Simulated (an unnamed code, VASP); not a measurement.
## Two plane-wave programs on V3TeO6

```
Te V O
1.0
     5.28779    0.00000    0.00000
    -2.64389    4.57936    0.00000
    -2.64389    1.52645    4.75103
Te V O
1 3 6
Direct
  0.14800 0.85200 0.44400
  0.64800 0.35200 0.94400
  0.35200 0.64800 0.05600
  0.85200 0.14800 0.55600
  0.44400 0.25000 0.25000
  0.75000 0.94400 0.25000
  0.05600 0.55600 0.25000
  0.55600 0.75000 0.75000
  0.25000 0.05600 0.75000
  0.94400 0.44400 0.75000
```

Alike in both runs: task single point; functional r2SCAN; k mesh 4 × 4 × 4; occupations tetrahedron; no spin polarisation.

|  | VASP | unnamed code |
| --- | --- | --- |
| version | VASP 6.6.1 | unnamed code |
| potentials or method | VASP PAW PBE potentials, release 64 (Te, V_sv, O), cutoff 520 eV | PAW plane waves |
| valence electrons in the cell | 81 | 91 |

The unnamed code gave:

```
gap on the k mesh at the Fermi level (eV) : none
pressure (GPa)                            : -9.9
rms of the force components (eV/Å)        : 0.646
```

Task: What did VASP give for the same quantities?

Result: gap on the k mesh at the Fermi level (eV): none; pressure (GPa): -9.6; rms of the force components (eV/Å): 0.626.

VASP's potentials were made for PBE, not for r2SCAN. A gap of «none» marks a metal or a gap that the smearing closes. With one functional, cell and mesh, what is left measures potentials, basis and numerics. VASP's potentials hold 81 valence electrons a cell and the unnamed code's 91, so a difference there can come from the potentials and not from the codes. The unnamed code's warnings: band table not solved further, structure snapped to symmetry, tetrahedron derivatives may miss energy slope.

The k mesh is coarse, so the values compare programs but aren't converged. Spin-orbit coupling is off throughout.
